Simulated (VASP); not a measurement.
# Si4B (Pm-3m) in VASP: a series of runs

Runs on Si4B. Level: PBE. Tasks: relaxation of cell and atoms, single point.

All numbers are computed with VASP 6.6.1; they aren't measurements. Logs are shortened: lines on timing, memory, paths and dates and some standing lists are left out, and cuts for length are marked.

### Step 1. The cell of the first run

It takes space group Pm-3m (No. 221, cubic). The conventional cell has a = 3.999 Å, b = 3.999 Å, c = 3.999 Å, α = 90.00°, β = 90.00°, γ = 90.00°. Si (site symmetry m-3m) has 6 Si at 2.00 Å within 2.6 Å. Si (site symmetry 4/mmm) has 2 Si at 2.00 Å within 2.6 Å. Within 3.7 Å of B (site symmetry m-3m) lie 20 Si at 2.83 to 3.46 Å.

The cell was generated, and may not be a known phase.

### Step 2. Relaxation of cell and atoms, PBE

Input file INCAR:

```
  PREC = Accurate
  ENCUT = 500
  EDIFF = 1E-7
  ISMEAR = 0
  SIGMA = 0.1
  LREAL = False
  LASPH = True
  NELM = 120
  ALGO = Normal
  ISIF = 3
  LWAVE = False
  LCHARG = False
  GGA = PE
  IBRION = 2
  NSW = 90
  EDIFFG = -0.04
  GGA_COMPAT = False
  NELMIN = 4
```

Input file KPOINTS:

```
regular mesh
0
Gamma
  4 4 4
```

Input file POSCAR:

```
Si4B
1.0
    3.9989502900      0.0000000000      0.0000000000
    0.0000000000      3.9989502900      0.0000000000
    0.0000000000      0.0000000000      3.9989502900
Si B
4 1
Direct
    0.5000000000      0.5000000000      0.5000000000
    0.0000000000      0.5000000000      0.5000000000
    0.5000000000      0.0000000000      0.5000000000
    0.5000000000      0.5000000000      0.0000000000
    0.0000000000      0.0000000000      0.0000000000
```

Potentials or basis: VASP PAW PBE potentials, release 64 (Si, B).

Run with:

```sh
$ cat potpaw_PBE.64/Si/POTCAR potpaw_PBE.64/B/POTCAR > POTCAR
$ mpirun -np 1 vasp_std > vasp.out
```

OUTCAR:

```text
PREC = Accurate
   ENCUT = 500
   EDIFF = 1E-7
   ISMEAR = 0
   LREAL = False
   LASPH = True
   NELM = 120
   ISIF = 3
   GGA = PE
   IBRION = 2
   NSW = 90
   EDIFFG = -0.04
   NELMIN = 4

 ion  position               nearest neighbor table
   1  0.500  0.500  0.500-   2 2.00   3 2.00   4 2.00   4 2.00   3 2.00   2 2.00
   2  0.000  0.500  0.500-   1 2.00   1 2.00   4 2.83   4 2.83   3 2.83   3 2.83   3 2.83   4 2.83
                             4 2.83   3 2.83
   3  0.500  0.000  0.500-   1 2.00   1 2.00   4 2.83   4 2.83   2 2.83   2 2.83   4 2.83   4 2.83
                             2 2.83   2 2.83
   4  0.500  0.500  0.000-   1 2.00   1 2.00   3 2.83   2 2.83   2 2.83   3 2.83   3 2.83   3 2.83
                             2 2.83   2 2.83
   5  0.000  0.000  0.000-

  LATTYP: Found a simple cubic cell.
 ALAT       =     3.9989502900

  Lattice vectors:

 A1 = (   3.9989502900,   0.0000000000,   0.0000000000)
 A2 = (   0.0000000000,   3.9989502900,   0.0000000000)
 A3 = (   0.0000000000,   0.0000000000,   3.9989502900)

Analysis of symmetry for initial positions (statically):
=====================================================================
 Subroutine PRICEL returns:
 Original cell was already a primitive cell.

 Routine SETGRP: Setting up the symmetry group for a
 simple cubic supercell.

 Subroutine GETGRP returns: Found 48 space group operations
 (whereof 48 operations were pure point group operations)
 out of a pool of 48 trial point group operations.

The static configuration has the point symmetry O_h .

Analysis of symmetry for dynamics (positions and initial velocities):
=====================================================================
 Subroutine PRICEL returns:
 Original cell was already a primitive cell.

 Routine SETGRP: Setting up the symmetry group for a
 simple cubic supercell.

 Subroutine GETGRP returns: Found 48 space group operations
 (whereof 48 operations were pure point group operations)
 out of a pool of 48 trial point group operations.

The dynamic configuration has the point symmetry O_h .

 Subroutine INISYM returns: Found 48 space group operations
 (whereof 48 operations are pure point group operations),
 and found     1 'primitive' translations

----------------------------------------------------------------------------------------

                                     Primitive cell

  volume of cell :      63.9496

  direct lattice vectors                    reciprocal lattice vectors
     3.998950290  0.000000000  0.000000000     0.250065624  0.000000000  0.000000000
     0.000000000  3.998950290  0.000000000     0.000000000  0.250065624  0.000000000
     0.000000000  0.000000000  3.998950290     0.000000000  0.000000000  0.250065624

  length of vectors
     3.998950290  3.998950290  3.998950290     0.250065624  0.250065624  0.250065624

  position of ions in fractional coordinates (direct lattice)
     0.500000000  0.500000000  0.500000000
     0.000000000  0.500000000  0.500000000
     0.500000000  0.000000000  0.500000000
     0.500000000  0.500000000  0.000000000
     0.000000000  0.000000000  0.000000000

  ion indices of the primitive-cell ions
   primitive index   ion index
                 1           1
                 2           2
                 3           3
                 4           4
                 5           5

----------------------------------------------------------------------------------------

 KPOINTS: regular mesh

Automatic generation of k-mesh.
 Grid dimensions read from file:
 generate k-points for:    4    4    4

 Generating k-lattice:

  Cartesian coordinates                     Fractional coordinates (reciprocal lattice)
     0.062516406  0.000000000  0.000000000     0.250000000  0.000000000  0.000000000
     0.000000000  0.062516406  0.000000000     0.000000000  0.250000000  0.000000000
     0.000000000  0.000000000  0.062516406     0.000000000  0.000000000  0.250000000

  Length of vectors
     0.062516406  0.062516406  0.062516406

  Shift w.r.t. Gamma in fractional coordinates (k-lattice)
     0.000000000  0.000000000  0.000000000

 Subroutine IBZKPT returns following result:
 ===========================================

 Found     10 irreducible k-points:

 Following reciprocal coordinates:
            Coordinates               Weight
  0.000000  0.000000  0.000000      1.000000
  0.250000  0.000000  0.000000      6.000000
  0.500000  0.000000  0.000000      3.000000
  0.250000  0.250000  0.000000     12.000000
  0.500000  0.250000  0.000000     12.000000
  0.500000  0.500000  0.000000      3.000000
  0.250000  0.250000  0.250000      8.000000
  0.500000  0.250000  0.250000     12.000000
  0.500000  0.500000  0.250000      6.000000
  0.500000  0.500000  0.500000      1.000000
   k-points           NKPTS =     10   k-points in BZ     NKDIM =     10   number of bands    NBANDS=     13
   number of dos      NEDOS =    301   number of ions     NIONS =      5
   total plane-waves  NPLWV =  27000
   dimension x,y,z NGX =    30 NGY =   30 NGZ =   30
   dimension x,y,z NGXF=    60 NGYF=   60 NGZF=   60
   ions per type =               4   1
   NGX,Y,Z   is equivalent  to a cutoff of  12.47, 12.47, 12.47 a.u.
   NGXF,Y,Z  is equivalent  to a cutoff of  24.94, 24.94, 24.94 a.u.
 SYSTEM =  unknown system
   PREC   = accura    normal or accurate (medium, high low for compatibility)
   ISTART =      0    job   : 0-new  1-cont  2-samecut
   ICHARG =      2    charge: 1-file 2-atom 10-const
   ISPIN  =      1    spin polarized calculation?
   LNONCOLLINEAR =      F non collinear calculations
   LSORBIT =      F    spin-orbit coupling
   LASPH  =      T    aspherical Exc in radial PAW
   ENCUT  =  500.0 eV  36.75 Ry    6.06 a.u.   7.29  7.29  7.29*2*pi/ulx,y,z
   NELM   =    120;   NELMIN=  4; NELMDL= -5     # of ELM steps
   EDIFF  = 0.1E-06   stopping-criterion for ELM
   LREAL  =      F    real-space projection
   EDIFFG = -.4E-01   stopping-criterion for IOM
   NSW    =     90    number of steps for IOM
   IBRION =      2    ionic relax: 0-MD 1-quasi-New 2-CG
   NFREE  =      1    steps in history (QN), initial steepest desc. (CG)
   ISIF   =      3    stress and relaxation
   ISYM   =      2    0-nonsym 1-usesym 2-fastsym
   POTIM  = 0.5000    time-step for ionic-motion
   TEBEG  =    0.0;   TEEND  =   0.0 temperature during run
   PSTRESS=    0.0 pullay stress
   NELECT =      19.0000    total number of electrons
   NUPDOWN=      -1.0000    fix difference up-down
   EMIN   =  10.00;   EMAX   =-10.00  energy-range for DOS
   EFERMI =   0.00;   METHOD = LEGACY
   ISMEAR =     0;   SIGMA  =   0.10  broadening in eV -4-tet -1-fermi 0-gaus
   EFERMI_NEDOS =   21; number of points for ismear=-14 and -15
   IALGO  =     38    algorithm
   IMIX   =      4    mixing-type and parameters
     AMIX     =   0.40;   BMIX     =  1.00
     AMIX_MAG =   1.60;   BMIX_MAG =  1.00
  volume/ion in A,a.u.               =      12.79        86.31
  Fermi-wavevector in a.u.,A,eV,Ry     =   1.092396  2.064329 16.236221  1.193329
  Thomas-Fermi vector in A             =   2.228660
   LORBIT       =      0    0 simple, 1 ext, 2 COOP (PROOUT), +10 PAW based schemes
   GGA     = PE    functional components
   LHFCALC =     F    Hartree Fock is set to
   AEXX    =    0.0000 exact exchange contribution
   IVDW    =     0    specifies the selected vdW correction
   LEPSILON=     F    determine dielectric tensor
   LRPA    =     F    only Hartree local field effects (RPA)
 conjugate gradient relaxation of ions
 non-spin polarized calculation
 Gauss-broadening in eV      SIGMA  =   0.10
  energy-cutoff  :      500.00
  volume of cell :       63.95
 maximum number of plane-waves:      1647
 NGX is ok and might be reduce to    30

--------------------------------------- Ionic step        1  -------------------------------------------

 number of electron      19.0000003 magnetization

 Free energy of the ion-electron system (eV)
  ---------------------------------------------------
  ext. energy  EPLUGINS =         0.00000000
  ---------------------------------------------------
  free energy    TOTEN  =       -16.23482306 eV

  energy without entropy =      -16.21476497  energy(sigma->0) =      -16.22479401

 E-fermi :   9.3429     XC(G=0): -11.1655

 val. band max:        9.3080773740   @ k =   0.2500   0.2500   0.0000
 cond. band min:       9.4457050278   @ k =   0.5000   0.5000   0.2500
 fundamental gap:      0.1376276538
 Fermi energy:         9.3429340368

 k-point     1 :       0.0000    0.0000    0.0000
  band No.  band energies     occupation
      1      -6.0358      2.00000
      2       2.3346      2.00000
      3       2.3346      2.00000
      4       2.3346      2.00000
      5       3.4795      2.00000
      6       4.1718      2.00000
      7       4.1718      2.00000
      8       9.9365      0.00000
      9       9.9365      0.00000
     10       9.9365      0.00000
     11      12.2914      0.00000
     12      12.2914      0.00000
     13      12.2914      0.00000
[... 370 lines left out ...]
 POSITION                                       TOTAL-FORCE (eV/Angst)
 -----------------------------------------------------------------------------------
      2.42877      2.42877      2.42877        -0.000000     -0.000000      0.000000
     -0.00000      2.42877      2.42877        -0.000000     -0.000000      0.000000
      2.42877     -0.00000      2.42877         0.000000     -0.000000      0.000000
      2.42877      2.42877     -0.00000         0.000000      0.000000      0.000000
      0.00000      0.00000      0.00000         0.000000      0.000000      0.000000
 -----------------------------------------------------------------------------------
    total drift:                                0.000000      0.000000     -0.000000

  FREE ENERGIE OF THE ION-ELECTRON SYSTEM (eV)
  ---------------------------------------------------
  free  energy   TOTEN  =       -19.6210061213 eV

  energy  without entropy=      -19.6034481946  energy(sigma->0) =      -19.61222716

--------------------------------------- Ionic step        3  -------------------------------------------

 number of electron      18.9999996 magnetization

 Free energy of the ion-electron system (eV)
  ---------------------------------------------------
  ext. energy  EPLUGINS =         0.00000000
  ---------------------------------------------------
  free energy    TOTEN  =       -20.19618900 eV

  energy without entropy =      -20.18772264  energy(sigma->0) =      -20.19195582

 E-fermi :   5.1633     XC(G=0):  -9.6174

 val. band max:        4.9345332505   @ k =   0.5000   0.5000   0.0000
 cond. band min:       5.2109047411   @ k =   0.2500   0.2500   0.0000
 fundamental gap:      0.2763714906
 Fermi energy:         5.1632897236

 k-point     1 :       0.0000    0.0000    0.0000
  band No.  band energies     occupation
      1      -7.2773      2.00000
      2      -0.2011      2.00000
      3      -0.2011      2.00000
      4      -0.0569      2.00000
      5      -0.0217      2.00000
      6      -0.0217      2.00000
      7      -0.0217      2.00000
      8       5.6558      0.00000
      9       5.6786      0.00000
     10       5.6786      0.00000
     11       5.6786      0.00000
     12       7.3438      0.00000
     13       7.3438      0.00000
[... 164 lines left out ...]
 POSITION                                       TOTAL-FORCE (eV/Angst)
 -----------------------------------------------------------------------------------
      2.27769      2.27769      2.27769        -0.000000      0.000000      0.000000
     -0.00000      2.27769      2.27769        -0.000000     -0.000000      0.000000
      2.27769     -0.00000      2.27769         0.000000     -0.000000      0.000000
      2.27769      2.27769     -0.00000         0.000000     -0.000000      0.000000
      0.00000      0.00000      0.00000         0.000000     -0.000000      0.000000
 -----------------------------------------------------------------------------------
    total drift:                                0.000000      0.000000     -0.000000

  FREE ENERGIE OF THE ION-ELECTRON SYSTEM (eV)
  ---------------------------------------------------
  free  energy   TOTEN  =       -20.1961890041 eV

  energy  without entropy=      -20.1877226408  energy(sigma->0) =      -20.19195582

 reached required accuracy - stopping structural energy minimisation
```

It took 30 s on 1 thread of Intel Xeon (Emerald Rapids), shared host; peak memory 0.16 GiB.

What came out:

```yaml
Free_energy: -20.1962 eV
Relaxed_volume: 18.91 Å³/atom
Relaxed_cell: a = 4.555 Å, b = 4.555 Å, c = 4.555 Å, α = 90.00°, β = 90.00°, γ = 90.00°
Space_group_after_relaxing_to_0.1_Å: Pm-3m (No. 221)
Energy_gained_by_relaxing: 792.3 meV/atom
Ionic_steps: 3
Pressure_after_relaxing: 0.2 GPa
Band_gap_on_the_k_mesh: zero (an odd number of electrons rules out a gap without spin polarisation)
```

The path:
| step | energy change (eV) | largest force (eV/Å) | pressure (GPa) | volume (Å³) |
| --- | --- | --- | --- | --- |
| 1 | 0.0000 | 0.0000 | 55.75 | 63.95 |
| 2 | -3.3862 | 0.0000 | -7.75 | 114.62 |
| 3 | -3.9614 | 0.0000 | 0.22 | 94.53 |

Final structure:
```cif
data_structure
_symmetry_space_group_name_H-M 'P 1'
_symmetry_Int_Tables_number 1
_cell_length_a 4.5554
_cell_length_b 4.5554
_cell_length_c 4.5554
_cell_angle_alpha 90.000
_cell_angle_beta 90.000
_cell_angle_gamma 90.000
_cell_volume 94.53
loop_
_atom_site_label
_atom_site_type_symbol
_atom_site_fract_x
_atom_site_fract_y
_atom_site_fract_z
_atom_site_occupancy
Si1 Si 0.50000 0.50000 0.50000 1
Si2 Si 0.00000 0.50000 0.50000 1
Si3 Si 0.50000 0.00000 0.50000 1
Si4 Si 0.50000 0.50000 0.00000 1
B1 B 0.00000 0.00000 0.00000 1
```

Levels at points of the mesh, in eV from the Fermi level:
```csv
k point,band 6,band 7,band 8,band 9,band 10,band 11,band 12,band 13
"(0.00, 0.00, 0.00)",-5.18,-5.18,0.49,0.52,0.52,0.52,2.18,2.18
"(0.50, 0.00, 0.00)",-4.25,-3.27,-1.29,-1.29,0.36,1.57,2.32,2.44
"(0.50, 0.50, 0.00)",-3.71,-0.77,-0.49,-0.49,-0.23,-0.23,0.73,1.87
"(0.50, 0.50, 0.50)",-3.74,-3.74,-3.74,2.03,2.03,3.77,3.77,3.77
```

Caveat: the k points lie up to 0.34 Å⁻¹ apart in the final cell, too coarse for converged energies and pressures of a metal; the volume moved by over 15 % at a fixed basis, so the end points are rough; an odd number of electrons without spin polarisation forces a metal; a magnetic or distorted state may lie lower.

(Continued in part 2 of 2.)

The gap in the log of VASP goes by the Fermi energy; the results here count the filled bands.